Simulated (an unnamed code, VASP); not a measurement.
**Two plane-wave programs on MgB2H8**

```
Mg B H
1.0
    -3.86661    3.86661    6.18156
     3.86661   -3.86661    6.18156
     3.86661    3.86661   -6.18156
Mg B H
4 8 32
Direct
  0.25000 0.25000 0.00000
  0.75000 0.75000 0.00000
  0.50000 0.00000 0.50000
  0.00000 0.50000 0.50000
  0.59207 0.37500 0.71707
  0.09207 0.37500 0.21707
  0.65793 0.87500 0.28293
  0.15793 0.87500 0.78293
  0.62500 0.34207 0.21707
  0.62500 0.84207 0.71707
  0.12500 0.40793 0.78293
  0.12500 0.90793 0.28293
  0.60625 0.29699 0.81346
  0.10625 0.29279 0.30926
  0.26647 0.45721 0.31346
  0.76647 0.45301 0.80926
  0.48353 0.79279 0.18654
  0.98353 0.79699 0.69074
  0.14375 0.95301 0.68654
  0.64375 0.95721 0.19074
  0.70301 0.51647 0.30926
  0.70721 0.01647 0.81346
  0.54279 0.85625 0.80926
  0.54699 0.35625 0.31346
  0.20721 0.39375 0.69074
  0.20301 0.89375 0.18654
  0.04699 0.73353 0.19074
  0.04279 0.23353 0.68654
  0.49250 0.49576 0.75016
  0.99250 0.24235 0.99675
  0.00440 0.50765 0.25016
  0.50440 0.25424 0.49675
  0.74560 0.74235 0.24984
  0.24560 0.99575 0.00325
  0.25750 0.75425 0.74984
  0.75750 0.00765 0.50325
  0.50425 0.25440 0.99675
  0.75765 0.75440 0.75016
  0.49235 0.74250 0.49675
  0.74575 0.24250 0.25016
  0.25765 0.50750 0.00325
  0.00424 0.00750 0.24984
  0.24576 0.99560 0.50325
  0.99235 0.49560 0.74984
```

Alike in both runs: task electric field gradients; functional r2SCAN; k mesh 5 × 5 × 5; occupations fermi-dirac, width 0.02 eV; no spin polarisation.

|  | VASP | unnamed code |
| --- | --- | --- |
| version | VASP 6.6.1 | unnamed code |
| potentials or method | VASP PAW PBE potentials, release 64 (Mg, B, H) | plane-wave PAW, scalar-relativistic |
| plane-wave cutoff (eV) | 520 | 500 |
| valence electrons in the cell | 64 | 96 |

```tsv
	VASP	unnamed code	unnamed code less VASP
gap on the k mesh at the Fermi level (eV)	6.70	6.72	+0.014
pressure (GPa)	-2.0	-1.7	+0.24
traceless stress, the component that is largest in VASP (GPa)	-0.27	-0.25	+0.015
rms of the force components (eV/Å)	0.080	0.085	+0.0052
size of Vzz on the site where it differs most (V/Å²)	2.1	3.0	+0.90
```

VASP's potentials were made for PBE, not for r2SCAN. Atom by atom the forces differ by 0.013 eV/Å (rms over components). VASP's potentials hold 64 valence electrons a cell and the unnamed code's 96, so a difference there can come from the potentials and not from the codes.

Cost of the runs:

|  | VASP | unnamed code |
| --- | --- | --- |
| wall time | not given | 98 s |
| run on | 1 core | 1 thread |
| processor | AMD EPYC 7R43 (Zen 3) | Arm Neoverse V2 |
| launch command | `mpirun -np 1 vasp_std > vasp.out` | `dft run input.yaml --threads 1 --pin off --max-ram 2560MiB --backend cpu --events-out ev --progress --plain --runs-dir out` |

Each time is that of a single run on a shared host, so it is rough. A time includes anything else that the run computed. The unnamed code was a development build.
